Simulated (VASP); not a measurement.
# S (Fd-3m) in VASP: a series of runs, part 2 of 2

VASP 6.6.1. The steps go on from the part before.

### Step 5. Relaxation of cell and atoms, r2SCAN, target pressure 20 GPa, at which the enthalpy is minimised

This run uses another cell than the first one, of 24.14 Å³/atom.

POSCAR

```
S
1.0
    0.0000000000      2.8900000000      2.8900000000
    2.8900000000      0.0000000000      2.8900000000
    2.8900000000      2.8900000000      0.0000000000
S
2
Direct
    0.0000000000      0.0000000000      0.0000000000
    0.2500000000      0.2500000000      0.2500000000
```

INCAR.step1

```
  PREC = Accurate
  ENCUT = 550
  ISMEAR = -1
  SIGMA = 0.05
  LREAL = F
  LASPH = T
  NELM = 120
  GGA = PE
  ALGO = Normal
  EDIFF = 1E-5
  LWAVE = T
  LCHARG = F
  GGA_COMPAT = F
  IBRION = 2
  ISIF = 3
  EDIFFG = -0.005
  NELMIN = 4
  NSW = 100
```

INCAR.step2

```
  PREC = Accurate
  ENCUT = 550
  EDIFF = 1E-7
  ISMEAR = -1
  SIGMA = 0.05
  LREAL = F
  LASPH = T
  NELM = 120
  ALGO = Normal
  ISIF = 3
  LWAVE = F
  LCHARG = F
  METAGGA = R2SCAN
  LMIXTAU = T
  IBRION = 2
  NSW = 80
  EDIFFG = -0.01
  PSTRESS = 200.0
  ISTART = 1
  GGA_COMPAT = F
  NELMIN = 4
```

KPOINTS

```
regular mesh
0
Gamma
  7 7 7
```

Potentials or basis: VASP PAW PBE potentials, release 64 (S).

Command:

```sh
$ cat potpaw_PBE.64/S/POTCAR > POTCAR
$ cp INCAR.step1 INCAR
$ mpirun -np 1 vasp_std > vasp.out
$ cp INCAR.step2 INCAR
$ mpirun -np 1 vasp_std > vasp.out
```

OUTCAR:

```text
PREC = Accurate
   ENCUT = 550
   EDIFF = 1E-7
   ISMEAR = -1
   LREAL = F
   LASPH = T
   NELM = 120
   ISIF = 3
   METAGGA = R2SCAN
   IBRION = 2
   NSW = 80
   EDIFFG = -0.01
   PSTRESS = 200.0
   ISTART = 1
   NELMIN = 4

 ion  position               nearest neighbor table
   1  0.000  0.000  0.000-   2 2.50   2 2.50   2 2.50   2 2.50
   2  0.250  0.250  0.250-   1 2.50   1 2.50   1 2.50   1 2.50

  LATTYP: Found a face centered cubic cell.
 ALAT       =     5.7800000000

  Lattice vectors:

 A1 = (   0.0000000000,   2.8900000000,   2.8900000000)
 A2 = (   2.8900000000,   0.0000000000,   2.8900000000)
 A3 = (   2.8900000000,   2.8900000000,   0.0000000000)

Analysis of symmetry for initial positions (statically):
=====================================================================
 Subroutine PRICEL returns:
 Original cell was already a primitive cell.

 Routine SETGRP: Setting up the symmetry group for a
 face centered cubic supercell.

 Subroutine GETGRP returns: Found 48 space group operations
 (whereof 24 operations were pure point group operations)
 out of a pool of 48 trial point group operations.

The static configuration has the point symmetry T_d .
 The point group associated with its full space group is O_h .

Analysis of symmetry for dynamics (positions and initial velocities):
=====================================================================
 Subroutine PRICEL returns:
 Original cell was already a primitive cell.

 Routine SETGRP: Setting up the symmetry group for a
 face centered cubic supercell.

 Subroutine GETGRP returns: Found 48 space group operations
 (whereof 24 operations were pure point group operations)
 out of a pool of 48 trial point group operations.

The dynamic configuration has the point symmetry T_d .
 The point group associated with its full space group is O_h .

 Subroutine INISYM returns: Found 48 space group operations
 (whereof 24 operations are pure point group operations),
 and found     1 'primitive' translations

----------------------------------------------------------------------------------------

                                     Primitive cell

  volume of cell :      48.2751

  direct lattice vectors                    reciprocal lattice vectors
     0.000000000  2.890000000  2.890000000    -0.173010381  0.173010381  0.173010381
     2.890000000  0.000000000  2.890000000     0.173010381 -0.173010381  0.173010381
     2.890000000  2.890000000  0.000000000     0.173010381  0.173010381 -0.173010381

  length of vectors
     4.087077195  4.087077195  4.087077195     0.299662769  0.299662769  0.299662769

  position of ions in fractional coordinates (direct lattice)
     0.000000000  0.000000000  0.000000000
     0.250000000  0.250000000  0.250000000

  ion indices of the primitive-cell ions
   primitive index   ion index
                 1           1
                 2           2

----------------------------------------------------------------------------------------

 KPOINTS: regular mesh

Automatic generation of k-mesh.
 Grid dimensions read from file:
 generate k-points for:    7    7    7

 Generating k-lattice:

  Cartesian coordinates                     Fractional coordinates (reciprocal lattice)
    -0.024715769  0.024715769  0.024715769     0.142857143  0.000000000  0.000000000
     0.024715769 -0.024715769  0.024715769     0.000000000  0.142857143  0.000000000
     0.024715769  0.024715769 -0.024715769     0.000000000  0.000000000  0.142857143

  Length of vectors
     0.042808967  0.042808967  0.042808967

  Shift w.r.t. Gamma in fractional coordinates (k-lattice)
     0.000000000  0.000000000  0.000000000

 Subroutine IBZKPT returns following result:
 ===========================================

 Found     20 irreducible k-points:

 Following reciprocal coordinates:
            Coordinates               Weight
  0.000000  0.000000  0.000000      1.000000
  0.142857  0.000000  0.000000      8.000000
  0.285714  0.000000  0.000000      8.000000
  0.428571  0.000000  0.000000      8.000000
  0.142857  0.142857  0.000000      6.000000
  0.285714  0.142857  0.000000     24.000000
[... 12 lines left out ...]
 -0.428571  0.428571  0.142857     24.000000
 -0.285714  0.428571  0.142857     24.000000
   k-points           NKPTS =     20   k-points in BZ     NKDIM =     20   number of bands    NBANDS=     10
   number of dos      NEDOS =    301   number of ions     NIONS =      2
   total plane-waves  NPLWV =  32768
   dimension x,y,z NGX =    32 NGY =   32 NGZ =   32
   dimension x,y,z NGXF=    64 NGYF=   64 NGZF=   64
   ions per type =               2
   NGX,Y,Z   is equivalent  to a cutoff of  13.02, 13.02, 13.02 a.u.
   NGXF,Y,Z  is equivalent  to a cutoff of  26.03, 26.03, 26.03 a.u.
 SYSTEM =  unknown system
   PREC   = accura    normal or accurate (medium, high low for compatibility)
   ISTART =      1    job   : 0-new  1-cont  2-samecut
   ICHARG =      0    charge: 1-file 2-atom 10-const
   ISPIN  =      1    spin polarized calculation?
   LNONCOLLINEAR =      F non collinear calculations
   LSORBIT =      F    spin-orbit coupling
   LASPH  =      T    aspherical Exc in radial PAW
   ENCUT  =  550.0 eV  40.42 Ry    6.36 a.u.   7.82  7.82  7.82*2*pi/ulx,y,z
   NELM   =    120;   NELMIN=  4; NELMDL=  0     # of ELM steps
   EDIFF  = 0.1E-06   stopping-criterion for ELM
   LREAL  =      F    real-space projection
   EDIFFG = -.1E-01   stopping-criterion for IOM
   NSW    =     80    number of steps for IOM
   IBRION =      2    ionic relax: 0-MD 1-quasi-New 2-CG
   NFREE  =      1    steps in history (QN), initial steepest desc. (CG)
   ISIF   =      3    stress and relaxation
   ISYM   =      2    0-nonsym 1-usesym 2-fastsym
   POTIM  = 0.5000    time-step for ionic-motion
   TEBEG  =    0.0;   TEEND  =   0.0 temperature during run
   PSTRESS=  200.0 pullay stress
   NELECT =      12.0000    total number of electrons
   NUPDOWN=      -1.0000    fix difference up-down
   EMIN   =  10.00;   EMAX   =-10.00  energy-range for DOS
   EFERMI =   0.00;   METHOD = LEGACY
   ISMEAR =    -1;   SIGMA  =   0.05  broadening in eV -4-tet -1-fermi 0-gaus
   EFERMI_NEDOS =   21; number of points for ismear=-14 and -15
   IALGO  =     38    algorithm
   IMIX   =      4    mixing-type and parameters
     AMIX     =   0.40;   BMIX     =  1.00
     AMIX_MAG =   1.60;   BMIX_MAG =  1.00
  volume/ion in A,a.u.               =      24.14       162.89
  Fermi-wavevector in a.u.,A,eV,Ry     =   1.029344  1.945179 14.416054  1.059550
  Thomas-Fermi vector in A             =   2.163387
   LORBIT       =      0    0 simple, 1 ext, 2 COOP (PROOUT), +10 PAW based schemes
   METAGGA = R2SCAN    functional components
   LHFCALC =     F    Hartree Fock is set to
   AEXX    =    0.0000 exact exchange contribution
   IVDW    =     0    specifies the selected vdW correction
   LEPSILON=     F    determine dielectric tensor
   LRPA    =     F    only Hartree local field effects (RPA)
 conjugate gradient relaxation of ions
 non-spin polarized calculation
  energy-cutoff  :      550.00
  volume of cell :       48.28
 maximum number of plane-waves:      1425
   NGX = 15   NGY = 15   NGZ = 15

--------------------------------------- Ionic step        1  -------------------------------------------

 number of electron      12.0000001 magnetization

 Free energy of the ion-electron system (eV)
  ---------------------------------------------------
  ext. energy  EPLUGINS =         0.00000000
  ---------------------------------------------------
  free energy    TOTEN  =       -13.74058355 eV

  energy without entropy =      -13.72780481  energy(sigma->0) =      -13.73419418

 E-fermi :   3.3991     XC(G=0):  -9.2920

 val. band max:        3.2230607051   @ k =   0.2857   0.0000   0.0000
 cond. band min:       3.4189659464   @ k =  -0.2857   0.1429   0.0000
 fundamental gap:      0.1959052413
 Fermi energy:         3.3990698119

 k-point     1 :       0.0000    0.0000    0.0000
  band No.  band energies     occupation
      1     -13.2384      2.00000
      2      -6.0863      2.00000
      3      -0.7297      2.00000
      4      -0.7297      2.00000
      5      -0.7297      2.00000
      6       2.3746      2.00000
      7       2.3746      2.00000
      8       2.3746      2.00000
      9       9.2753      0.00000
     10      11.6673      0.00000
[... 432 lines left out ...]
  enthalpy is  TOTEN    =        -8.6218874418 eV   P V=        4.4313233148

--------------------------------------- Ionic step        6  -------------------------------------------

 number of electron      12.0000001 magnetization

 Free energy of the ion-electron system (eV)
  ---------------------------------------------------
  ext. energy  EPLUGINS =         0.00000000
  ---------------------------------------------------
  free energy    TOTEN  =       -13.07267525 eV

  energy without entropy =      -13.05377606  energy(sigma->0) =      -13.06322565

 E-fermi :   6.9552     XC(G=0): -10.7539

 val. band max:        6.9476022853   @ k =  -0.4286   0.1429   0.0000
 cond. band min:       6.9623735390   @ k =  -0.2857   0.1429   0.0000
 fundamental gap:      0.0147712537
 Fermi energy:         6.9552496752

 k-point     1 :       0.0000    0.0000    0.0000
  band No.  band energies     occupation
      1     -12.4496      2.00000
      2      -0.8142      2.00000
      3       1.4737      2.00000
      4       1.4737      2.00000
      5       1.4737      2.00000
      6       5.3156      2.00000
      7       5.3156      2.00000
      8       5.3156      2.00000
      9      13.2991      0.00000
     10      14.4076      0.00000
[... 274 lines left out ...]
  FREE ENERGIE OF THE ION-ELECTRON SYSTEM (eV)
  ---------------------------------------------------
  free  energy   TOTEN  =       -13.0726752455 eV

  energy  without entropy=      -13.0537760578  energy(sigma->0) =      -13.06322565

  enthalpy is  TOTEN    =        -8.6219911161 eV   P V=        4.4506841293

 reached required accuracy - stopping structural energy minimisation
```

Run time: 2.7 min. Hardware: 1 thread of Intel Xeon (Emerald Rapids), shared host; peak memory 0.19 GiB.

What came out:

```
Free energy                                                : -13.0727 eV
Relaxed volume                                             : 17.83 Å³/atom
Relaxed cell                                               : a = 3.694 Å, b = 3.694 Å, c = 3.694 Å, α = 60.00°, β = 60.00°, γ = 60.00°
Space group after relaxing (to 0.1 Å)                      : Fd-3m (No. 227)
Energy change on relaxing (the run minimises the enthalpy) : +334.0 meV/atom
Ionic steps                                                : 6
Pressure after relaxing                                    : 19.9 GPa
Band gap on the k mesh                                     : zero (bands 6 and 7 overlap by 2.60 eV)
```

The path:
| step | energy change (eV) | largest force (eV/Å) | pressure (GPa) | volume (Å³) |
| --- | --- | --- | --- | --- |
| 1 | 0.0000 | 0.0000 | -0.68 | 48.28 |
| 2 | 1.8083 | 0.0000 | 43.41 | 29.61 |
| 3 | 0.6207 | 0.0000 | 19.06 | 36.04 |
| 4 | 0.6592 | 0.0000 | 19.76 | 35.72 |
| 5 | 0.6874 | 0.0000 | 20.29 | 35.50 |
| 6 | 0.6679 | 0.0000 | 19.92 | 35.65 |

Final structure:
```yaml
crystal:
  lattice:
    - [0.00000, 2.61232, 2.61232]
    - [2.61232, 0.00000, 2.61232]
    - [2.61232, 2.61232, 0.00000]
  atoms:
    - { symbol: S, position: [0.00000, 0.00000, 0.00000] }
    - { symbol: S, position: [0.25000, 0.25000, 0.25000] }
```

Levels at points of the mesh, in eV from the Fermi level:
| k point | band 3 | band 4 | band 5 | band 6 | band 7 | band 8 | band 9 | band 10 |
| --- | --- | --- | --- | --- | --- | --- | --- | --- |
| (0.00, 0.00, 0.00) | -5.48 | -5.48 | -5.48 | -1.64 | -1.64 | -1.64 | 6.34 | 7.45 |

Caveat: the cell is relaxed towards a set pressure, so the run minimises the enthalpy, not the energy; the volume moved by over 15 % at a fixed basis, so the end points are rough; the PAW data sets were made with another functional, which shifts forces and pressure a little.

### Step 6. Relaxation of cell and atoms, r2SCAN

This run uses another cell than the first one, of 24.14 Å³/atom.

POSCAR is that of step 5.

INCAR.step1

```
SYSTEM = S
ALGO = Normal ; EDIFF = 1E-5
EDIFFG = -0.005 ; ENCUT = 550
GGA = PE ; GGA_COMPAT = .FALSE.
IBRION = 2 ; ISIF = 3
ISMEAR = -1 ; LASPH = .TRUE.
LCHARG = .FALSE. ; LREAL = .FALSE.
LWAVE = .TRUE. ; NELM = 120
NELMIN = 4 ; NSW = 100
PREC = Accurate ; SIGMA = 0.05
```

INCAR.step2

```
SYSTEM = S
ALGO = Normal ; EDIFF = 1E-7
EDIFFG = -0.01 ; ENCUT = 550
GGA_COMPAT = .FALSE. ; IBRION = 2
ISIF = 3 ; ISMEAR = -1
ISTART = 1 ; LASPH = .TRUE.
LCHARG = .FALSE. ; LMIXTAU = .TRUE.
LREAL = .FALSE. ; LWAVE = .FALSE.
METAGGA = R2SCAN ; NELM = 120
NELMIN = 4 ; NSW = 80
PREC = Accurate ; SIGMA = 0.05
```

KPOINTS

```
k-points
0
G
  7 7 7
  0 0 0
```

Potentials or basis: VASP PAW PBE potentials, release 64 (S).

Command:

```sh
$ cat potpaw_PBE.64/S/POTCAR > POTCAR
$ cp INCAR.step1 INCAR
$ mpirun -np 1 vasp_std > vasp.out
$ cp INCAR.step2 INCAR
$ mpirun -np 1 vasp_std > vasp.out
```

Run time: 84 s. Hardware: 1 thread of Intel Xeon 8481C, shared host; peak memory 0.18 GiB.

It converged, with:

```
Free energy                           : -13.7419 eV
Relaxed volume                        : 23.82 Å³/atom
Relaxed cell                          : a = 4.069 Å, b = 4.069 Å, c = 4.069 Å, α = 60.00°, β = 60.00°, γ = 60.00°
Space group after relaxing (to 0.1 Å) : Fd-3m (No. 227)
Energy gained by relaxing             : 0.7 meV/atom
Ionic steps                           : 3
Pressure after relaxing               : 0.0 GPa
Band gap on the k mesh                : zero (bands 6 and 7 overlap by 1.29 eV)
```

Step by step:
```csv
step,energy change (eV),largest force (eV/Å),pressure (GPa),volume (Å³)
1,0.0000,0.0000,-0.68,48.28
2,-0.0013,0.0000,0.07,47.56
3,-0.0013,0.0000,0.00,47.63
```

Final structure:
```yaml
crystal:
  lattice:
    - [0.00000, 2.87713, 2.87713]
    - [2.87713, 0.00000, 2.87713]
    - [2.87713, 2.87713, 0.00000]
  atoms:
    - { symbol: S, position: [0.00000, 0.00000, 0.00000] }
    - { symbol: S, position: [0.25000, 0.25000, 0.25000] }
```

Levels at points of the mesh, in eV from the Fermi level:
```csv
k point,band 2,band 3,band 4,band 5,band 6,band 7,band 8,band 9,band 10
"(0.00, 0.00, 0.00)",-9.43,-4.18,-4.18,-4.18,-1.05,-1.05,-1.05,5.89,8.24
```

Caveat: the PAW data sets were made with another functional, which shifts forces and pressure a little.

### Step 7. The runs side by side

| task | cell | gap on the mesh (eV) | pressure (GPa) |
| --- | --- | --- | --- |
| single point | a = 3.369 Å, angles 60.0°, 2 atoms | none | 59.4 |
| single point | a = 3.502 Å, angles 60.0°, 2 atoms | none | 39.6 |
| single point | a = 4.072 Å, angles 60.0°, 2 atoms | none | -0.2 |
| relaxation of cell and atoms | relaxed to 20 GPa from a = 4.087 Å, angles 60.0°, 2 atoms | none | 19.9 |
| relaxation of cell and atoms | relaxed from a = 4.087 Å, angles 60.0°, 2 atoms | none | 0.0 |

Alike in all rows: level r2SCAN; potentials or basis VASP PAW PBE potentials, release 64 (S); no spin polarisation; k mesh 7 × 7 × 7; cutoff (eV) 550; smearing fermi-dirac 0.05 eV.

Caveats: the PAW data sets were made with another functional, which shifts forces and pressure a little; the cell stands under pressure (at least some runs); the cell is relaxed towards a set pressure, so the run minimises the enthalpy, not the energy (at least some runs); the volume moved by over 15 % at a fixed basis, so the end points are rough (at least some runs).

Absolute energies hang on the potentials; compare differences alone.

The gap in the log of VASP goes by the Fermi energy; the results here count the filled bands.